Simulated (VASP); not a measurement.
# H3C2N in VASP: a series of runs

H3C2N is run at these levels: r2SCAN+D3(BJ); tasks: single point.

Program: VASP 6.6.1. These are calculated values, not measurements. Logs are shortened: lines on timing, memory, paths and dates and some standing lists are left out, and cuts for length are marked.

### Step 1. The cell of the first run

The cell holds a disordered packing, 36 atoms: a = 8.052 Å, b = 8.052 Å, c = 8.052 Å, α = 90.00°, β = 90.00°, γ = 90.00°.

### Step 2. Single point, r2SCAN+D3(BJ)

Input file POSCAR:

```
H3C2N
1.0
    8.0517480000      0.0000000000      0.0000000000
    0.0000000000      8.0517480000      0.0000000000
    0.0000000000      0.0000000000      8.0517480000
C N H
12 6 18
Direct
    0.3085913767      0.2673580942      0.4558016470
    0.4060733148      0.3806005851      0.5609961961
    0.5542523189      0.8602728252      0.4675009700
    0.6639055271      0.7641694698      0.3735089573
    0.8834851761      0.2988791999      0.5783588855
    0.8273855565      0.1646723171      0.6804112598
    0.4755613315      0.7993916352      0.9146212723
    0.4598752966      0.9457573685      1.0227965406
    0.7860280774      0.4306269893     -0.0189524064
    0.8957558036      0.3492533547      0.0898065861
    0.1591579866      0.7119820441      0.2892788001
    0.1344428564      0.6983700931      0.4807403312
    0.4988357808      0.4718851112      0.6247835874
    0.7535009789      0.6978484672      0.2840128628
    0.7897788157      0.0581364444      0.7726024212
    0.4541249925      1.0530384210      1.1169375892
    0.9788060928      0.2731829163      0.1755519423
    0.0912224277      0.6713573251      0.6187103720
    0.2039805518      0.3491664170      0.4191636400
    0.3791350648      0.2174310473      0.3566057954
    0.2764368681      0.1884808119      0.5501538300
    0.6172696910      0.9170679460      0.5693297903
    0.4617382462      0.9109823109      0.3808365587
    0.4816593863      0.7795077541      0.5435093100
    0.9878848667      0.3632378957      0.6225728873
    0.8962153311      0.2510386565      0.4489584125
    0.7688889419      0.3867731578      0.5775019288
    0.5880213837      0.8243924176      0.8459405337
    0.5158879786      0.6862857606      0.9712921964
    0.3692365931      0.8250879188      0.8125813177
    0.8609062281      0.4379545907     -0.1283696410
    0.6643774743      0.3660571593     -0.0254727296
    0.7650264266      0.5477071563      0.0464868001
    0.2803366424      0.6654704047      0.2527774093
    0.0744931411      0.6309064814      0.2296271567
    0.1684230555      0.8335457096      0.2523303014
```

Input file INCAR.step1:

```
SYSTEM = H3C2N
  ALGO = Normal
  EDIFF = 1E-5
  ENCUT = 580
  GGA = PE
  GGA_COMPAT = .FALSE.
  ISMEAR = -1
  LASPH = .TRUE.
  LCHARG = .FALSE.
  LREAL = Auto
  LWAVE = .TRUE.
  NBANDS = 72
  NELM = 120
  PREC = Accurate
  SIGMA = 0.05
```

Input file INCAR.step2:

```
SYSTEM = H3C2N
  ALGO = Normal
  EDIFF = 1E-6
  ENCUT = 580
  GGA_COMPAT = .FALSE.
  ISIF = 2
  ISMEAR = -1
  ISTART = 1
  IVDW = 12
  LASPH = .TRUE.
  LCHARG = .FALSE.
  LMIXTAU = .TRUE.
  LREAL = Auto
  LWAVE = .FALSE.
  METAGGA = R2SCAN
  NBANDS = 72
  NELM = 120
  PREC = Accurate
  SIGMA = 0.05
  VDW_A1 = 0.49484001
  VDW_A2 = 5.73083694
  VDW_S6 = 1.0
  VDW_S8 = 0.78981345
```

Input file KPOINTS:

```
k-points
0
G
  1 1 1
  0 0 0
```

Potentials or basis: VASP PAW PBE potentials, release 64 (C, N, H).

Run with:

```bash
cat potpaw_PBE.64/C/POTCAR potpaw_PBE.64/N/POTCAR potpaw_PBE.64/H/POTCAR > POTCAR
cp INCAR.step1 INCAR
mpirun -np 1 vasp_gam > vasp.out
cp INCAR.step2 INCAR
mpirun -np 1 vasp_gam > vasp.out
```

OUTCAR:

```text
SYSTEM = H3C2N
   EDIFF = 1E-6
   ENCUT = 580
   ISIF = 2
   ISMEAR = -1
   ISTART = 1
   IVDW = 12
   LASPH = .TRUE.
   LREAL = Auto
   METAGGA = R2SCAN
   NELM = 120
   PREC = Accurate
 IVDW          = 12

 ion  position               nearest neighbor table
   1  0.309  0.267  0.456-  21 1.02  20 1.06  19 1.11   2 1.47
   2  0.406  0.381  0.561-  13 1.17   1 1.47
   3  0.554  0.860  0.468-  22 1.07  24 1.07  23 1.10   4 1.40
   4  0.664  0.764  0.374-  14 1.15   3 1.40
   5  0.883  0.299  0.578-  25 1.05  26 1.12  27 1.16   6 1.43
   6  0.827  0.165  0.680-  15 1.17   5 1.43
   7  0.476  0.799  0.915-  29 1.07  28 1.08  30 1.20   8 1.47
   8  0.460  0.946  0.023-  16 1.15   7 1.47
   9  0.786  0.431  0.981-  31 1.07  33 1.09  32 1.11  10 1.41
  10  0.896  0.349  0.090-  17 1.14   9 1.41
  11  0.159  0.712  0.289-  36 1.03  35 1.06  34 1.09  12 1.56
  12  0.134  0.698  0.481-  18 1.18  11 1.56
  13  0.499  0.472  0.625-   2 1.17
  14  0.754  0.698  0.284-   4 1.15
  15  0.790  0.058  0.773-   6 1.17
  16  0.454  0.053  0.117-   8 1.15
  17  0.979  0.273  0.176-  10 1.14
  18  0.091  0.671  0.619-  12 1.18
[... 16 lines left out ...]
  35  0.074  0.631  0.230-  11 1.06
  36  0.168  0.834  0.252-  11 1.03

  LATTYP: Found a simple cubic cell.
 ALAT       =     8.0517480000

  Lattice vectors:

 A1 = (   8.0517480000,   0.0000000000,   0.0000000000)
 A2 = (   0.0000000000,   8.0517480000,   0.0000000000)
 A3 = (   0.0000000000,   0.0000000000,   8.0517480000)

Analysis of symmetry for initial positions (statically):
=====================================================================
 Subroutine PRICEL returns:
 Original cell was already a primitive cell.

 Routine SETGRP: Setting up the symmetry group for a
 simple cubic supercell.

 Subroutine GETGRP returns: Found  1 space group operations
 (whereof  1 operations were pure point group operations)
 out of a pool of 48 trial point group operations.

The static configuration has the point symmetry C_1 .

Analysis of symmetry for dynamics (positions and initial velocities):
=====================================================================
 Subroutine PRICEL returns:
 Original cell was already a primitive cell.

 Routine SETGRP: Setting up the symmetry group for a
 simple cubic supercell.

 Subroutine GETGRP returns: Found  1 space group operations
 (whereof  1 operations were pure point group operations)
 out of a pool of 48 trial point group operations.

The dynamic configuration has the point symmetry C_1 .

 Subroutine INISYM returns: Found  1 space group operations
 (whereof  1 operations are pure point group operations),
 and found     1 'primitive' translations

----------------------------------------------------------------------------------------

                                     Primitive cell

  volume of cell :     522.0000

  direct lattice vectors                    reciprocal lattice vectors
     8.051748000  0.000000000  0.000000000     0.124196634  0.000000000  0.000000000
     0.000000000  8.051748000  0.000000000     0.000000000  0.124196634  0.000000000
     0.000000000  0.000000000  8.051748000     0.000000000  0.000000000  0.124196634

  length of vectors
     8.051748000  8.051748000  8.051748000     0.124196634  0.124196634  0.124196634

  position of ions in fractional coordinates (direct lattice)
     0.308591377  0.267358094  0.455801647
     0.406073315  0.380600585  0.560996196
     0.554252319  0.860272825  0.467500970
     0.663905527  0.764169470  0.373508957
     0.883485176  0.298879200  0.578358886
     0.827385556  0.164672317  0.680411260
[... 28 lines left out ...]
     0.074493141  0.630906481  0.229627157
     0.168423055  0.833545710  0.252330301

  ion indices of the primitive-cell ions
   primitive index   ion index
                 1           1
                 2           2
                 3           3
                 4           4
                 5           5
                 6           6
[... 28 lines left out ...]
                35          35
                36          36

----------------------------------------------------------------------------------------

 KPOINTS: k-points

Automatic generation of k-mesh.
 Grid dimensions read from file:
 generate k-points for:    1    1    1

 Generating k-lattice:

  Cartesian coordinates                     Fractional coordinates (reciprocal lattice)
     0.124196634  0.000000000  0.000000000     1.000000000  0.000000000  0.000000000
     0.000000000  0.124196634  0.000000000     0.000000000  1.000000000  0.000000000
     0.000000000  0.000000000  0.124196634     0.000000000  0.000000000  1.000000000

  Length of vectors
     0.124196634  0.124196634  0.124196634

  Shift w.r.t. Gamma in fractional coordinates (k-lattice)
     0.000000000  0.000000000  0.000000000

 Subroutine IBZKPT returns following result:
 ===========================================

 Found      1 irreducible k-points:

 Following reciprocal coordinates:
            Coordinates               Weight
  0.000000  0.000000  0.000000      1.000000
   k-points           NKPTS =      1   k-points in BZ     NKDIM =      1   number of bands    NBANDS=     72
   number of dos      NEDOS =    301   number of ions     NIONS =     36
   total plane-waves  NPLWV = 262144
   dimension x,y,z NGX =    64 NGY =   64 NGZ =   64
   dimension x,y,z NGXF=   128 NGYF=  128 NGZF=  128
   ions per type =              12   6  18
   NGX,Y,Z   is equivalent  to a cutoff of  13.21, 13.21, 13.21 a.u.
   NGXF,Y,Z  is equivalent  to a cutoff of  26.43, 26.43, 26.43 a.u.
 SYSTEM =  H3C2N
   PREC   = accura    normal or accurate (medium, high low for compatibility)
   ISTART =      1    job   : 0-new  1-cont  2-samecut
   ICHARG =      0    charge: 1-file 2-atom 10-const
   ISPIN  =      1    spin polarized calculation?
   LNONCOLLINEAR =      F non collinear calculations
   LSORBIT =      F    spin-orbit coupling
   LASPH  =      T    aspherical Exc in radial PAW
   ENCUT  =  580.0 eV  42.63 Ry    6.53 a.u.  15.81 15.81 15.81*2*pi/ulx,y,z
   NELM   =    120;   NELMIN=  2; NELMDL=  0     # of ELM steps
   EDIFF  = 0.1E-05   stopping-criterion for ELM
   LREAL  =      T    real-space projection
   EDIFFG = 0.1E-04   stopping-criterion for IOM
   NSW    =      0    number of steps for IOM
   IBRION =     -1    ionic relax: 0-MD 1-quasi-New 2-CG
   NFREE  =      0    steps in history (QN), initial steepest desc. (CG)
   ISIF   =      2    stress and relaxation
   ISYM   =      2    0-nonsym 1-usesym 2-fastsym
   POTIM  = 0.5000    time-step for ionic-motion
   TEBEG  =    0.0;   TEEND  =   0.0 temperature during run
   PSTRESS=    0.0 pullay stress
   NELECT =      96.0000    total number of electrons
   NUPDOWN=      -1.0000    fix difference up-down
   EMIN   =  10.00;   EMAX   =-10.00  energy-range for DOS
   EFERMI =   0.00;   METHOD = LEGACY
   ISMEAR =    -1;   SIGMA  =   0.05  broadening in eV -4-tet -1-fermi 0-gaus
   EFERMI_NEDOS =   21; number of points for ismear=-14 and -15
   IALGO  =     38    algorithm
   IMIX   =      4    mixing-type and parameters
     AMIX     =   0.40;   BMIX     =  1.00
     AMIX_MAG =   1.60;   BMIX_MAG =  1.00
  volume/ion in A,a.u.               =      14.50        97.85
  Fermi-wavevector in a.u.,A,eV,Ry     =   0.930983  1.759303 11.792568  0.866729
  Thomas-Fermi vector in A             =   2.057429
   LORBIT       =      0    0 simple, 1 ext, 2 COOP (PROOUT), +10 PAW based schemes
   METAGGA = R2SCAN    functional components
   LHFCALC =     F    Hartree Fock is set to
   AEXX    =    0.0000 exact exchange contribution
   IVDW    =    12    specifies the selected vdW correction
   LEPSILON=     F    determine dielectric tensor
   LRPA    =     F    only Hartree local field effects (RPA)
 non-spin polarized calculation
  energy-cutoff  :      580.00
  volume of cell :      522.00
 maximum number of plane-waves:      8260
 NGX is ok and might be reduce to    64

 number of electron      96.0000000 magnetization

 Free energy of the ion-electron system (eV)
  ---------------------------------------------------
  ext. energy  EPLUGINS =         0.00000000
  ---------------------------------------------------
  free energy    TOTEN  =      -233.06320640 eV

  energy without entropy =     -233.06320640  energy(sigma->0) =     -233.06320640

 E-fermi :  -3.6459     XC(G=0):  -6.3384

 val. band max:       -4.8872176456   @ k =   0.0000   0.0000   0.0000
 cond. band min:       1.7991237028   @ k =   0.0000   0.0000   0.0000
 fundamental gap:      6.6863413483
 Fermi energy:        -3.6459418240

 k-point     1 :       0.0000    0.0000    0.0000
  band No.  band energies     occupation
      1     -21.0973      2.00000
      2     -21.0152      2.00000
      3     -20.9757      2.00000
      4     -20.9005      2.00000
      5     -20.7855      2.00000
      6     -20.6993      2.00000
[... 52 lines left out ...]
     59       3.2187      0.00000
     60       3.4061      0.00000
 [bands above 60 left out]

------------------------ aborting loop because EDIFF is reached ----------------------------------------

 Edisp (eV)   -0.79919

 E8    (eV) :    -0.1389

  FORCE on cell =-STRESS in cart. coord.  units (eV):
  Direction    XX          YY          ZZ          XY          YZ          ZX
  --------------------------------------------------------------------------------------
  -------------------------------------------------------------------------------------
  Total       1.26045     6.49850    -3.49005     0.65843    -1.38836    -0.47473
  in kB       3.86869    19.94587   -10.71204     2.02093    -4.26129    -1.45711
  external pressure =        4.37 kB  Pullay stress =        0.00 kB

 VOLUME and BASIS-vectors are now :
 -----------------------------------------------------------------------------
  energy-cutoff  :      580.00
  volume of cell :      522.00
      direct lattice vectors                 reciprocal lattice vectors
     8.051748000  0.000000000  0.000000000     0.124196634  0.000000000  0.000000000
     0.000000000  8.051748000  0.000000000     0.000000000  0.124196634  0.000000000
     0.000000000  0.000000000  8.051748000     0.000000000  0.000000000  0.124196634

 POSITION                                       TOTAL-FORCE (eV/Angst)
 -----------------------------------------------------------------------------------
      2.48470      2.15270      3.67000         0.085799      3.783797      0.891917
      3.26960      3.06450      4.51700         1.719406      0.797836     -0.974029
      4.46270      6.92670      3.76420        -1.483040     -0.818122      0.282187
      5.34560      6.15290      3.00740         0.625635     -0.178372     -0.559926
      7.11360      2.40650      4.65680        -3.513398      0.093799     -1.482560
      6.66190      1.32590      5.47850         0.282151     -1.507904      1.775157
[... 28 lines left out ...]
      0.59980      5.07990      1.84890        -1.178224     -0.087277     -0.403549
      1.35610      6.71150      2.03170        -0.787682      2.508142     -0.745335
 -----------------------------------------------------------------------------------
    total drift:                               -0.001618      0.004615     -0.006258

  FREE ENERGIE OF THE ION-ELECTRON SYSTEM (eV)
  ---------------------------------------------------
  free  energy   TOTEN  =      -233.8623975579 eV

  energy  without entropy=     -233.8623975578  energy(sigma->0) =     -233.86239756
```

Run time: 4.5 min. Hardware: 1 thread of Intel Xeon (Emerald Rapids), shared host; peak memory 0.62 GiB.

Results:

- Free energy: -233.8624 eV
- Pressure: 0.4 GPa
- Largest force: 4.130 eV/Å
- Band gap on the k mesh: 6.69 eV
- Dispersion energy per atom: -0.022 eV

Forces on the atoms (eV/Å):
```
C    0.086  3.784  0.892
C    1.719  0.798 -0.974
C   -1.483 -0.818  0.282
C    0.626 -0.178 -0.560
C   -3.513  0.094 -1.483
C    0.282 -1.508  1.775
C   -1.200  3.262 -2.205
C    0.536 -2.113 -0.282
C   -0.854  0.365  0.915
C   -1.142 -0.406 -0.198
C    1.316 -1.966  3.385
C   -0.941 -0.649 -0.234
N   -0.786 -0.529  0.069
N    0.537 -0.652 -0.487
N    0.134  1.076 -1.201
N   -0.231  1.018  0.574
N    1.769 -1.111  1.626
N    1.100  0.662 -2.518
H    0.114 -0.989 -0.321
H    0.426 -0.433 -0.809
H   -1.489 -2.650  1.146
H    0.457  1.774 -0.052
H    0.582  1.102  0.533
H   -0.734 -1.235  0.287
H    1.170  0.542  0.487
H    0.275  0.497  0.507
H    1.591 -0.690 -0.185
H    0.526  0.453 -0.538
H   -1.203 -0.865  0.537
H    1.576 -1.768  1.978
H   -0.494  0.615 -1.190
H    0.765  0.054 -0.440
H   -0.028  0.489 -0.650
H    0.478 -0.443  0.485
H   -1.178 -0.087 -0.404
H   -0.788  2.508 -0.745
```

Caveat: the k points lie up to 0.78 Å⁻¹ apart; the PAW data sets were made with another functional, which shifts forces and pressure a little.

(Continued in part 2 of 2.)
